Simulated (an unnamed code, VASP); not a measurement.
## One calculation of ZnO, two programs

File INCAR:

```
  PREC = Accurate
  ENCUT = 600
  EDIFF = 1E-7
  ISMEAR = 0
  SIGMA = 0.02
  LREAL = F
  LASPH = T
  NELM = 120
  ALGO = Normal
  ISIF = 3
  LWAVE = F
  LCHARG = F
  GGA = PE
  IVDW = 12
  IBRION = 2
  NSW = 100
  EDIFFG = -0.002
  GGA_COMPAT = F
  NELMIN = 4
```

Contents of KPOINTS:

```
regular mesh
0
Gamma
  9 9 6
```

Contents of POSCAR:

```
ZnO
1.0
    3.2494000000      0.0000000000      0.0000000000
   -1.6247000000      2.8140629500      0.0000000000
    0.0000000000      0.0000000000      5.2038000000
Zn O
2 2
Direct
    0.3333333300      0.6666666700      0.0000000000
    0.6666666700      0.3333333300      0.5000000000
    0.3333333300      0.6666666700      0.3830000000
    0.6666666700      0.3333333300      0.8830000000
```

Input for the unnamed code:

```yaml
crystal:
  lattice:
    - [3.2494, 0.0, 0.0]
    - [-1.6247, 2.81406295, 0.0]
    - [0.0, 0.0, 5.2038]
  atoms:
    - { symbol: Zn, position: [0.33333333, 0.66666667, 0.0] }
    - { symbol: Zn, position: [0.66666667, 0.33333333, 0.5] }
    - { symbol: O, position: [0.33333333, 0.66666667, 0.383] }
    - { symbol: O, position: [0.66666667, 0.33333333, 0.883] }
basis:
  ecutwfc: 420
kpoints:
  mp_grid: { grid: [9, 9, 6] }
hamiltonian:
  xc: pbe
  dispersion: d3bj
  pseudopotentials: { kind: paw, paw: { folder: soft_1 } }
scf:
  occupations: { method: gaussian, width: 0.02 }
output:
  forces: true
  stress: true
  eigenvalues: true
  write_density: true
  write_potential: true
  elf: true
  volumetric_format: npy
relax:
  adjacent_minimum: "off"
  f_tol: 0.002
  max_steps: 80
  cell: { stress_tol: 0.02 }
```

Alike in both runs: task relaxation of cell and atoms; functional PBE; dispersion D3(BJ); k mesh 9 × 9 × 6; occupations gaussian, width 0.02 eV; no spin polarisation.

```csv
,VASP,unnamed code
version,VASP 6.6.1,unnamed code
potentials or method,"VASP PAW PBE potentials, release 64 (Zn, O)","scalar-relativistic, plane waves, PAW"
plane-wave cutoff (eV),600,420
valence electrons in the cell,36,36
```

The unnamed code gave:

* gap on the k mesh at the Fermi level, each at its own relaxed structure (eV): 0.77
* relaxed volume (Å³/atom): 12.06
* relaxed length of the cell vector where the two differ most in proportion (Å): 3.255

Problem. Which values does VASP return?

Solution. gap on the k mesh at the Fermi level, each at its own relaxed structure (eV): 0.75; relaxed volume (Å³/atom): 12.13; relaxed length of the cell vector where the two differ most in proportion (Å): 3.262.

Run times:

- unnamed code: 50 s of wall time on 2 threads of an Intel Xeon at 2.6 GHz (Ice Lake), started by `dft run input.yaml --threads 2 --pin off --max-ram 6144MiB --backend cpu --events-out ev --progress --plain --runs-dir out`.

Each time is that of a single run on a shared host, so it is rough. The unnamed code's time covers its whole relaxation, of 7 steps. The unnamed code was a development build. These times show the scale of the cost.
